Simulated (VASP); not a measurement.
# Ti2Cd (I4/mmm) in VASP: single point with LDA

Aim: the single point of Ti2Cd with LDA.

Program: VASP 6.6.1. These are calculated values, not measurements. Logs are shortened: lines on timing, memory, paths and dates and some standing lists are left out, and cuts for length are marked.

## (1) The cell of the first run

The structure is tetragonal, space group I4/mmm (No. 139). Conventional cell: a = 2.836 Å, b = 2.836 Å, c = 13.420 Å, α = 90.00°, β = 90.00°, γ = 90.00°. Within 3.7 Å of Ti (site symmetry 4mm) lie 8 Ti at 2.82 to 2.84 Å and 4 Cd at 3.10 Å. Cd (site symmetry 4/mmm) has 4 Cd at 2.84 Å and 8 Ti at 3.10 Å within 3.7 Å.

## (2) Single point, LDA (equal xx and yy strain of -1 %)

INCAR

```
PREC     = Accurate       # precision mode
ENCUT    = 520            # plane-wave cutoff, eV
EDIFF    = 1E-6           # SCF threshold, eV
ISMEAR   = -1             # smearing method
SIGMA    = 0.08           # smearing width, eV
LREAL    = False          # projectors in reciprocal space
LASPH    = True           # aspherical terms in the spheres
NELM     = 100            # most SCF steps
ALGO     = Normal         # electronic algorithm
ISIF     = 2              # what is computed and relaxed
LWAVE    = False          # write WAVECAR
LCHARG   = False          # write CHGCAR
NBANDS   = 25             # bands
```

KPOINTS

```
regular mesh
0
Gamma
  16 16 16
```

POSCAR

```
Ti2Cd
1.0
   -1.4181750000      1.4181750000      6.7100000000
    1.4181750000     -1.4181750000      6.7100000000
    1.4181750000      1.4181750000     -6.7100000000
Ti Cd
2 1
Direct
    0.3240000000      0.3240000000      0.0000000000
    0.6760000000      0.6760000000      0.0000000000
    0.0000000000      0.0000000000      0.0000000000
```

Potentials or basis: VASP PAW LDA potentials, release 64 (Ti_sv, Cd).

The run is started by

```
> cat potpaw_LDA.64/Ti_sv/POTCAR potpaw_LDA.64/Cd/POTCAR > POTCAR
> mpirun -np 1 vasp_std > vasp.out
```

OUTCAR:

```text
PREC = Accurate
   ENCUT = 520
   EDIFF = 1E-6
   ISMEAR = -1
   LREAL = False
   LASPH = True
   NELM = 100
   ISIF = 2

 ion  position               nearest neighbor table
   1  0.324  0.324  0.000-   2 2.82   2 2.82   2 2.82   2 2.82   3 3.10   3 3.10   3 3.10   3 3.10

   2  0.676  0.676  0.000-   1 2.82   1 2.82   1 2.82   1 2.82   3 3.10   3 3.10   3 3.10   3 3.10

   3  0.000  0.000  0.000-   2 3.10   2 3.10   2 3.10   1 3.10   1 3.10   1 3.10   2 3.10   1 3.10

  LATTYP: Found a body centered tetragonal cell.
 ALAT       =     2.8363500000
 C/A-ratio  =     4.7314330037

  Lattice vectors:

 A1 = (  -1.4181750000,   1.4181750000,   6.7100000000)
 A2 = (   1.4181750000,  -1.4181750000,   6.7100000000)
 A3 = (   1.4181750000,   1.4181750000,  -6.7100000000)

Analysis of symmetry for initial positions (statically):
=====================================================================
 Subroutine PRICEL returns:
 Original cell was already a primitive cell.

 Routine SETGRP: Setting up the symmetry group for a
 body centered tetragonal supercell.

 Subroutine GETGRP returns: Found 16 space group operations
 (whereof 16 operations were pure point group operations)
 out of a pool of 16 trial point group operations.

The static configuration has the point symmetry D_4h.

Analysis of symmetry for dynamics (positions and initial velocities):
=====================================================================
 Subroutine PRICEL returns:
 Original cell was already a primitive cell.

 Routine SETGRP: Setting up the symmetry group for a
 body centered tetragonal supercell.

 Subroutine GETGRP returns: Found 16 space group operations
 (whereof 16 operations were pure point group operations)
 out of a pool of 16 trial point group operations.

The dynamic configuration has the point symmetry D_4h.

 Subroutine INISYM returns: Found 16 space group operations
 (whereof 16 operations are pure point group operations),
 and found     1 'primitive' translations

----------------------------------------------------------------------------------------

                                     Primitive cell

  volume of cell :      53.9812

  direct lattice vectors                    reciprocal lattice vectors
    -1.418175000  1.418175000  6.710000000     0.000000000  0.352565798  0.074515648
     1.418175000 -1.418175000  6.710000000     0.352565798  0.000000000  0.074515648
     1.418175000  1.418175000 -6.710000000     0.352565798  0.352565798  0.000000000

  length of vectors
     7.003323544  7.003323544  7.003323544     0.360354303  0.360354303  0.498603333

  position of ions in fractional coordinates (direct lattice)
     0.324000000  0.324000000  0.000000000
     0.676000000  0.676000000  0.000000000
     0.000000000  0.000000000  0.000000000

  ion indices of the primitive-cell ions
   primitive index   ion index
                 1           1
                 2           2
                 3           3

----------------------------------------------------------------------------------------

 KPOINTS: regular mesh

Automatic generation of k-mesh.
 Grid dimensions read from file:
 generate k-points for:   16   16   16

 Generating k-lattice:

  Cartesian coordinates                     Fractional coordinates (reciprocal lattice)
     0.000000000  0.022035362  0.004657228     0.062500000  0.000000000  0.000000000
     0.022035362  0.000000000  0.004657228     0.000000000  0.062500000  0.000000000
     0.022035362  0.022035362  0.000000000     0.000000000  0.000000000  0.062500000

  Length of vectors
     0.022522144  0.022522144  0.031162708

  Shift w.r.t. Gamma in fractional coordinates (k-lattice)
     0.000000000  0.000000000  0.000000000

 Subroutine IBZKPT returns following result:
 ===========================================

 Found    349 irreducible k-points:

 Following reciprocal coordinates:
            Coordinates               Weight
  0.000000  0.000000  0.000000      1.000000
  0.062500  0.000000  0.000000      8.000000
  0.125000  0.000000  0.000000      8.000000
  0.187500 -0.000000  0.000000      8.000000
  0.250000  0.000000  0.000000      8.000000
  0.312500  0.000000  0.000000      8.000000
[... 16 lines left out ...]
 -0.125000  0.062500  0.000000     16.000000
 -0.062500  0.062500  0.000000      4.000000
 [... further k-points ...]
   k-points           NKPTS =    349   k-points in BZ     NKDIM =    349   number of bands    NBANDS=     25
   number of dos      NEDOS =    301   number of ions     NIONS =      3
   total plane-waves  NPLWV = 157464
   dimension x,y,z NGX =    54 NGY =   54 NGZ =   54
   dimension x,y,z NGXF=   108 NGYF=  108 NGZF=  108
   ions per type =               2   1
   NGX,Y,Z   is equivalent  to a cutoff of  12.82, 12.82, 12.82 a.u.
   NGXF,Y,Z  is equivalent  to a cutoff of  25.64, 25.64, 25.64 a.u.
 SYSTEM =  unknown system
   PREC   = accura    normal or accurate (medium, high low for compatibility)
   ISTART =      0    job   : 0-new  1-cont  2-samecut
   ICHARG =      2    charge: 1-file 2-atom 10-const
   ISPIN  =      1    spin polarized calculation?
   LNONCOLLINEAR =      F non collinear calculations
   LSORBIT =      F    spin-orbit coupling
   LASPH  =      T    aspherical Exc in radial PAW
   ENCUT  =  520.0 eV  38.22 Ry    6.18 a.u.  13.02 13.02 13.02*2*pi/ulx,y,z
   NELM   =    100;   NELMIN=  2; NELMDL= -5     # of ELM steps
   EDIFF  = 0.1E-05   stopping-criterion for ELM
   LREAL  =      F    real-space projection
   EDIFFG = 0.1E-04   stopping-criterion for IOM
   NSW    =      0    number of steps for IOM
   IBRION =     -1    ionic relax: 0-MD 1-quasi-New 2-CG
   NFREE  =      0    steps in history (QN), initial steepest desc. (CG)
   ISIF   =      2    stress and relaxation
   ISYM   =      2    0-nonsym 1-usesym 2-fastsym
   POTIM  = 0.5000    time-step for ionic-motion
   TEBEG  =    0.0;   TEEND  =   0.0 temperature during run
   PSTRESS=    0.0 pullay stress
   NELECT =      36.0000    total number of electrons
   NUPDOWN=      -1.0000    fix difference up-down
   EMIN   =  10.00;   EMAX   =-10.00  energy-range for DOS
   EFERMI =   0.00;   METHOD = LEGACY
   ISMEAR =    -1;   SIGMA  =   0.08  broadening in eV -4-tet -1-fermi 0-gaus
   EFERMI_NEDOS =   21; number of points for ismear=-14 and -15
   IALGO  =     38    algorithm
   IMIX   =      4    mixing-type and parameters
     AMIX     =   0.40;   BMIX     =  1.00
     AMIX_MAG =   1.60;   BMIX_MAG =  1.00
  volume/ion in A,a.u.               =      17.99       121.43
  Fermi-wavevector in a.u.,A,eV,Ry     =   1.430304  2.702882 27.834375  2.045769
  Thomas-Fermi vector in A             =   2.550164
   LORBIT       =      0    0 simple, 1 ext, 2 COOP (PROOUT), +10 PAW based schemes
   GGA     = CA    functional components
   LHFCALC =     F    Hartree Fock is set to
   AEXX    =    0.0000 exact exchange contribution
   IVDW    =     0    specifies the selected vdW correction
   LEPSILON=     F    determine dielectric tensor
   LRPA    =     F    only Hartree local field effects (RPA)
 non-spin polarized calculation
  energy-cutoff  :      520.00
  volume of cell :       53.98
 maximum number of plane-waves:      1475
 NGX is ok and might be reduce to    54

 number of electron      35.9999999 magnetization

 Free energy of the ion-electron system (eV)
  ---------------------------------------------------
  ext. energy  EPLUGINS =         0.00000000
  ---------------------------------------------------
  free energy    TOTEN  =       -18.92281956 eV

  energy without entropy =      -18.87625011  energy(sigma->0) =      -18.89953483

 E-fermi :   6.2536     XC(G=0): -11.8524

 val. band max:        6.2502676425   @ k =  -0.3125   0.4375   0.1875
 cond. band min:       6.2543149318   @ k =  -0.1250   0.5000   0.1250
 fundamental gap:      0.0040472894
 Fermi energy:         6.2536432526

 k-point     1 :       0.0000    0.0000    0.0000
  band No.  band energies     occupation
      1     -49.8661      2.00000
      2     -49.7483      2.00000
      3     -26.6295      2.00000
      4     -26.2801      2.00000
      5     -26.2801      2.00000
      6     -26.2217      2.00000
[... 17 lines left out ...]
     24       9.1670      0.00000
     25       9.1670      0.00000

 k-point     2 :       0.0625    0.0000    0.0000
  band No.  band energies     occupation
      1     -49.8628      2.00000
      2     -49.7473      2.00000
      3     -26.6262      2.00000
      4     -26.3112      2.00000
      5     -26.2770      2.00000
      6     -26.2087      2.00000
[... 17 lines left out ...]
     24       9.2195      0.00000
     25       9.2741      0.00000

 k-point     3 :       0.1250    0.0000    0.0000
  band No.  band energies     occupation
      1     -49.8533      2.00000
      2     -49.7444      2.00000
      3     -26.6180      2.00000
      4     -26.3765      2.00000
      5     -26.2683      2.00000
      6     -26.1954      2.00000
[... 17 lines left out ...]
     24       9.3428      0.00000
     25       9.3893      0.00000

 k-point     4 :       0.1875   -0.0000    0.0000
  band No.  band energies     occupation
      1     -49.8386      2.00000
      2     -49.7404      2.00000
      3     -26.6103      2.00000
      4     -26.4584      2.00000
      5     -26.2545      2.00000
      6     -26.2510      2.00000
[... 17 lines left out ...]
     24       9.2303      0.00000
     25       9.4849      0.00000
[... 477 lines left out ...]
 k-point    22 :      -0.1875    0.0625   -0.0000
  band No.  band energies     occupation
      1     -49.8356      2.00000
      2     -49.7392      2.00000
      3     -26.6069      2.00000
      4     -26.4546      2.00000
      5     -26.2827      2.00000
      6     -26.2515      2.00000
[... 17 lines left out ...]
     24       9.2130      0.00000
     25       9.2422      0.00000

 k-point    23 :      -0.1250    0.0625    0.0000
  band No.  band energies     occupation
      1     -49.8501      2.00000
      2     -49.7432      2.00000
      3     -26.6147      2.00000
      4     -26.3738      2.00000
      5     -26.2955      2.00000
      6     -26.1885      2.00000
[... 17 lines left out ...]
     24       9.1583      0.00000
     25       9.3710      0.00000

 k-point    24 :      -0.0625    0.0625    0.0000
  band No.  band energies     occupation
      1     -49.8595      2.00000
      2     -49.7462      2.00000
      3     -26.6229      2.00000
      4     -26.3166      2.00000
      5     -26.2976      2.00000
      6     -26.1979      2.00000
[... 17 lines left out ...]
     24       9.1341      0.00000
     25       9.4162      0.00000

 [... further k-points ...]
[... 5 lines left out ...]
  --------------------------------------------------------------------------------------
  -------------------------------------------------------------------------------------
  Total       -1.9664093     -1.9664093     -2.1373136      0.0000000      0.0000000      0.0000000
  in kB      -58.3636368    -58.3636368    -63.4361294      0.0000000      0.0000000      0.0000000
  external PRESSURE =     -60.0544676 kB  Pullay stress =       0.0000000 kB

 VOLUME and BASIS-vectors are now :
 -----------------------------------------------------------------------------
  energy-cutoff  :      520.00
  volume of cell :       53.98
      direct lattice vectors                 reciprocal lattice vectors
    -1.418175000  1.418175000  6.710000000     0.000000000  0.352565798  0.074515648
     1.418175000 -1.418175000  6.710000000     0.352565798  0.000000000  0.074515648
     1.418175000  1.418175000 -6.710000000     0.352565798  0.352565798  0.000000000

 POSITION                                       TOTAL-FORCE (eV/Angst)
 -----------------------------------------------------------------------------------
      0.00000      0.00000      4.34808         0.000000      0.000000     -0.229494
      0.00000      0.00000      9.07192        -0.000000     -0.000000      0.229494
      0.00000      0.00000      0.00000        -0.000000     -0.000000      0.000000
 -----------------------------------------------------------------------------------
    total drift:                                0.000000     -0.000000      0.000000

  FREE ENERGIE OF THE ION-ELECTRON SYSTEM (eV)
  ---------------------------------------------------
  free  energy   TOTEN  =       -18.9228195578 eV

  energy  without entropy=      -18.8762501057  energy(sigma->0) =      -18.89953483
```

Wall time 17 min (1 thread of Intel Xeon 6975P-C (Granite Rapids), shared host); peak memory 0.64 GiB.

What came out:

| Quantity | Value |
| --- | --- |
| Free energy | -18.9228 eV |
| Pressure | -6.0 GPa |
| Largest force | 0.229 eV/Å |
| Band gap on the k mesh | zero (bands 18 and 19 overlap by 0.65 eV) |

Forces in eV/Å, atoms in the order of the input:
```
Ti   0.000  0.000 -0.229
Ti   0.000  0.000  0.229
Cd   0.000  0.000  0.000
```

Stress tensor (GPa, compression positive):
```
-5.84  0.00  0.00
 0.00 -5.84  0.00
 0.00  0.00 -6.34
```

Levels at points of the mesh, in eV from the Fermi level:
```
           k point  band 15  band 16  band 17  band 18  band 19  band 20  band 21  band 22
(0.00, 0.00, 0.00)    -3.60    -3.18    -1.43    -0.74    -0.02     1.46     1.46     1.90
(0.50, 0.00, 0.00)    -2.65    -1.59    -1.38    -0.45     0.29     0.34     1.23     1.26
(0.50, 0.50, 0.00)    -2.07    -1.41    -0.97     0.00     1.71     1.89     2.17     2.33
(0.50, 0.50, 0.50)    -5.30    -2.04    -1.41    -0.04     0.11     1.37     1.37     1.99
```

Caveat: the cell differs from its parent crystal (equal xx and yy strain of -1 %); the cell stands under tension.
